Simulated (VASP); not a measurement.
# H2 in VASP: single point with HSE06

Aim: the single point of H2 with HSE06.

All numbers are computed with VASP 6.6.1; they aren't measurements. Logs are shortened: lines on timing, memory, paths and dates and some standing lists are left out, and cuts for length are marked.

## 1. The cell of the first run

The cell holds a molecule in a box, 2 atoms: a = 10.000 Å, b = 10.000 Å, c = 10.000 Å, α = 90.00°, β = 90.00°, γ = 90.00°.

## 2. Single point, HSE06

Input file POSCAR:

```
H
1.0
   10.0000000000      0.0000000000      0.0000000000
    0.0000000000     10.0000000000      0.0000000000
    0.0000000000      0.0000000000     10.0000000000
H
2
Direct
    0.5000000000      0.5000000000      0.4530000000
    0.5000000000      0.5000000000      0.5470000000
```

Input file INCAR.step1:

```
PREC = Accurate
ENCUT = 400
EDIFF = 1E-5
ISMEAR = 0
SIGMA = 0.02
LREAL = F
LASPH = T
NELM = 120
ALGO = Normal
ISIF = 2
LWAVE = T
LCHARG = F
GGA = PE
NBANDS = 8
GGA_COMPAT = F
NELMDL = -8
```

Input file INCAR.step2:

```
PREC = Accurate
ENCUT = 400
EDIFF = 1E-6
ISMEAR = 0
SIGMA = 0.02
LREAL = F
LASPH = T
NELM = 120
ALGO = Normal
ISIF = 2
LWAVE = F
LCHARG = F
GGA = PE
LHFCALC = T
HFSCREEN = 0.2079
PRECFOCK = Normal
ISTART = 1
NBANDS = 8
GGA_COMPAT = F
```

Input file KPOINTS:

```
Automatic mesh
0
Gamma
  1 1 1
```

Potentials or basis: VASP PAW PBE potentials, release 64 (H).

Launch:

```bash
$ cat potpaw_PBE.64/H/POTCAR > POTCAR
$ cp INCAR.step1 INCAR
$ mpirun -np 1 vasp_gam > vasp.out
$ cp INCAR.step2 INCAR
$ mpirun -np 1 vasp_gam > vasp.out
```

OUTCAR:

```text
PREC = Accurate
   ENCUT = 400
   EDIFF = 1E-6
   ISMEAR = 0
   LREAL = F
   LASPH = T
   NELM = 120
   ISIF = 2
   GGA = PE
   LHFCALC = T
   HFSCREEN = 0.2079
   PRECFOCK = Normal
   ISTART = 1

 ion  position               nearest neighbor table
   1  0.500  0.500  0.453-
   2  0.500  0.500  0.547-

  LATTYP: Found a simple cubic cell.
 ALAT       =    10.0000000000

  Lattice vectors:

 A1 = (  10.0000000000,   0.0000000000,   0.0000000000)
 A2 = (   0.0000000000,  10.0000000000,   0.0000000000)
 A3 = (   0.0000000000,   0.0000000000,  10.0000000000)

Analysis of symmetry for initial positions (statically):
=====================================================================
 Subroutine PRICEL returns:
 Original cell was already a primitive cell.

 Routine SETGRP: Setting up the symmetry group for a
 simple cubic supercell.

 Subroutine GETGRP returns: Found 16 space group operations
 (whereof 16 operations were pure point group operations)
 out of a pool of 48 trial point group operations.

The static configuration has the point symmetry D_4h.

Analysis of symmetry for dynamics (positions and initial velocities):
=====================================================================
 Subroutine PRICEL returns:
 Original cell was already a primitive cell.

 Routine SETGRP: Setting up the symmetry group for a
 simple cubic supercell.

 Subroutine GETGRP returns: Found 16 space group operations
 (whereof 16 operations were pure point group operations)
 out of a pool of 48 trial point group operations.

The dynamic configuration has the point symmetry D_4h.

 Subroutine INISYM returns: Found 16 space group operations
 (whereof 16 operations are pure point group operations),
 and found     1 'primitive' translations

----------------------------------------------------------------------------------------

                                     Primitive cell

  volume of cell :    1000.0000

  direct lattice vectors                    reciprocal lattice vectors
    10.000000000  0.000000000  0.000000000     0.100000000  0.000000000  0.000000000
[... 62 lines left out ...]
   EDIFF  = 0.1E-05   stopping-criterion for ELM
   LREAL  =      F    real-space projection
   EDIFFG = 0.1E-04   stopping-criterion for IOM
   NSW    =      0    number of steps for IOM
   IBRION =     -1    ionic relax: 0-MD 1-quasi-New 2-CG
   NFREE  =      0    steps in history (QN), initial steepest desc. (CG)
   ISIF   =      2    stress and relaxation
   ISYM   =      3    0-nonsym 1-usesym 2-fastsym
   POTIM  = 0.5000    time-step for ionic-motion
   TEBEG  =    0.0;   TEEND  =   0.0 temperature during run
   PSTRESS=    0.0 pullay stress
   NELECT =       2.0000    total number of electrons
   NUPDOWN=      -1.0000    fix difference up-down
   EMIN   =  10.00;   EMAX   =-10.00  energy-range for DOS
   EFERMI =   0.00;   METHOD = LEGACY
   ISMEAR =     0;   SIGMA  =   0.02  broadening in eV -4-tet -1-fermi 0-gaus
   EFERMI_NEDOS =   21; number of points for ismear=-14 and -15
   IALGO  =     38    algorithm
   IMIX   =      1    mixing-type and parameters
     AMIX     =   0.40;   BMIX     =  1.00
     AMIX_MAG =   1.60;   BMIX_MAG =  1.00
  volume/ion in A,a.u.               =     500.00      3374.17
  Fermi-wavevector in a.u.,A,eV,Ry     =   0.206261  0.389778  0.578844  0.042544
  Thomas-Fermi vector in A             =   0.968418
   LORBIT       =      0    0 simple, 1 ext, 2 COOP (PROOUT), +10 PAW based schemes
   GGA     = PE    functional components
   LHFCALC =     T    Hartree Fock is set to
   PRECFOCK=normal    Normal, Fast or Accurate (Low or Medium for compatibility)
   ENCUT4O =  -1.0   cutoff for four orbital integrals eV
   NKREDX  =     1    reduce k-point grid by
   NKREDY  =     1    reduce k-point grid by
   NKREDZ  =     1    reduce k-point grid by
   AEXX    =    0.2500 exact exchange contribution
   HFSCREEN=    0.2079 screening length (either q_TF or 0.3 A-1)
   HFSCREENC=   0.2079 screening length for correlation (either q_TF or 0.3 A-1)
   ENCUTFOCK=  -1.0 apply spherical cutoff to Coloumb kernel
   IVDW    =     0    specifies the selected vdW correction
   LEPSILON=     F    determine dielectric tensor
   LRPA    =     F    only Hartree local field effects (RPA)
 non-spin polarized calculation
 Gauss-broadening in eV      SIGMA  =   0.02
  energy-cutoff  :      400.00
  volume of cell :     1000.00
 maximum number of plane-waves:      9019
 NGX is ok and might be reduce to    70

 number of electron       2.0000001 magnetization

 Free energy of the ion-electron system (eV)
  ---------------------------------------------------
  ext. energy  EPLUGINS =         0.00000000
  ---------------------------------------------------
  free energy    TOTEN  =        -7.34508999 eV

  energy without entropy =       -7.34508999  energy(sigma->0) =       -7.34508999

 E-fermi : -10.4519     XC(G=0):  -0.4580

 val. band max:      -10.5609561413   @ k =   0.0000   0.0000   0.0000
 cond. band min:      -0.2249846008   @ k =   0.0000   0.0000   0.0000
 fundamental gap:     10.3359715404
 Fermi energy:       -10.4519338260

 k-point     1 :       0.0000    0.0000    0.0000
  band No.  band energies     occupation
      1     -10.5610      2.00000
      2      -0.2250      0.00000
      3      -0.0302      0.00000
      4       0.9235      0.00000
      5       0.9235      0.00000
      6       1.2456      0.00000
      7       1.2973      0.00000
      8       1.3867      0.00000

------------------------ aborting loop because EDIFF is reached ----------------------------------------

  FORCE on cell =-STRESS in cart. coord.  units (eV):
  Direction    XX          YY          ZZ          XY          YZ          ZX
  --------------------------------------------------------------------------------------
  -------------------------------------------------------------------------------------
  Total       -0.0999483     -0.0999483     -3.8141513      0.0000000     -0.0000000     -0.0000000
  in kB       -0.1601350     -0.1601350     -6.1109467      0.0000000     -0.0000000     -0.0000000
  external PRESSURE =      -2.1437389 kB  Pullay stress =       0.0000000 kB

 VOLUME and BASIS-vectors are now :
 -----------------------------------------------------------------------------
  energy-cutoff  :      400.00
  volume of cell :     1000.00
      direct lattice vectors                 reciprocal lattice vectors
    10.000000000  0.000000000  0.000000000     0.100000000  0.000000000  0.000000000
     0.000000000 10.000000000  0.000000000     0.000000000  0.100000000  0.000000000
     0.000000000  0.000000000 10.000000000     0.000000000  0.000000000  0.100000000

 POSITION                                       TOTAL-FORCE (eV/Angst)
 -----------------------------------------------------------------------------------
      5.00000      5.00000      4.53000         0.000000      0.000000      3.952946
      5.00000      5.00000      5.47000         0.000000      0.000000     -3.952946
 -----------------------------------------------------------------------------------
    total drift:                               -0.000000      0.000000      0.000000

  FREE ENERGIE OF THE ION-ELECTRON SYSTEM (eV)
  ---------------------------------------------------
  free  energy   TOTEN  =        -7.3450899930 eV

  energy  without entropy=       -7.3450899930  energy(sigma->0) =       -7.34508999
```

OUTCAR.step1:

```text
PREC = Accurate
   ENCUT = 400
   EDIFF = 1E-5
   ISMEAR = 0
   LREAL = F
   LASPH = T
[... 207 lines left out ...]
 -----------------------------------------------------------------------------------
      5.00000      5.00000      4.53000         0.000000     -0.000000      3.717705
      5.00000      5.00000      5.47000         0.000000      0.000000     -3.717705
 -----------------------------------------------------------------------------------
    total drift:                                0.000000      0.000000      0.000000

  FREE ENERGIE OF THE ION-ELECTRON SYSTEM (eV)
  ---------------------------------------------------
  free  energy   TOTEN  =        -6.3374726618 eV

  energy  without entropy=       -6.3374726618  energy(sigma->0) =       -6.33747266
```

It took 90 s on 1 thread of Intel Xeon 8481C, shared host; peak memory 0.74 GiB.

Results:

```
Free energy                     : -7.3451 eV
Largest force                   : 3.953 eV/Å
Gap between the frontier levels : 10.34 eV
```

Forces on the atoms (eV/Å):
```
H    0.000  0.000  3.953
H    0.000  0.000 -3.953
```

Levels at points of the mesh, in eV from the valence-band top:
```tsv
k point	band 1	band 2	band 3	band 4
(0.00, 0.00, 0.00)	0.00	10.34	10.53	11.48
```

Caveat: the PAW data sets were made with another functional, which shifts forces and pressure a little.
